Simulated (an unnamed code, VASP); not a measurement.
GaN in VASP and in the unnamed code

```
Ga N
1.0
     3.13535    0.00000    0.00000
    -1.56768    2.71529    0.00000
     0.00000    0.00000    5.10584
Ga N
2 2
Direct
  0.33333 0.66667 0.99911
  0.66667 0.33333 0.49911
  0.33333 0.66667 0.37589
  0.66667 0.33333 0.87589
```

Change from the starting cell: strain -0.015 along x and y, -0.015 along z, atoms carried along.

Alike in both runs: task single point; functional r2SCAN; k mesh 12 × 12 × 6; occupations gaussian, width 0.05 eV; no spin polarisation.

|  | VASP | unnamed code |
| --- | --- | --- |
| version | VASP 6.6.1 | unnamed code |
| potentials or method | VASP PAW PBE potentials, release 64 (Ga_d, N) | scalar-relativistic, plane waves, PAW |
| plane-wave cutoff (eV) | 520 | 500 |
| valence electrons in the cell | 36 | 36 |

VASP gave:

```
gap on the k mesh at the Fermi level (eV)                     : 2.66
least direct gap on the mesh (eV)                             : 2.66
pressure (GPa)                                                : 11.1
traceless stress, the component that is largest in VASP (GPa) : -0.18
rms of the force components (eV/Å)                            : 0.007
```

**Question.** Estimate the unnamed code's values.

**Answer.** gap on the k mesh at the Fermi level (eV): 2.67; least direct gap on the mesh (eV): 2.67; pressure (GPa): 9.8; traceless stress, the component that is largest in VASP (GPa): -0.05; rms of the force components (eV/Å): 0.005.

VASP's potentials were made for PBE, not for r2SCAN. Atom by atom the forces differ by 0.002 eV/Å (rms over components).

How long it took:

|  | VASP | unnamed code |
| --- | --- | --- |
| wall time | not given | 6.9 s |
| run on | 1 core | 2 threads |
| processor | AMD EPYC 9R45 (Zen 5) | virtual AMD Turin (Zen 5) |
| launch command | `mpirun -np 1 vasp_std > vasp.out` | `dft run input.yaml --threads 2 --pin off --max-ram 5120MiB --backend cpu --events-out ev --progress --plain --runs-dir out` |

Each time is that of a single run on a host shared with other jobs, which can slow it. A run may also have computed things that aren't shown. The unnamed code was a development build.
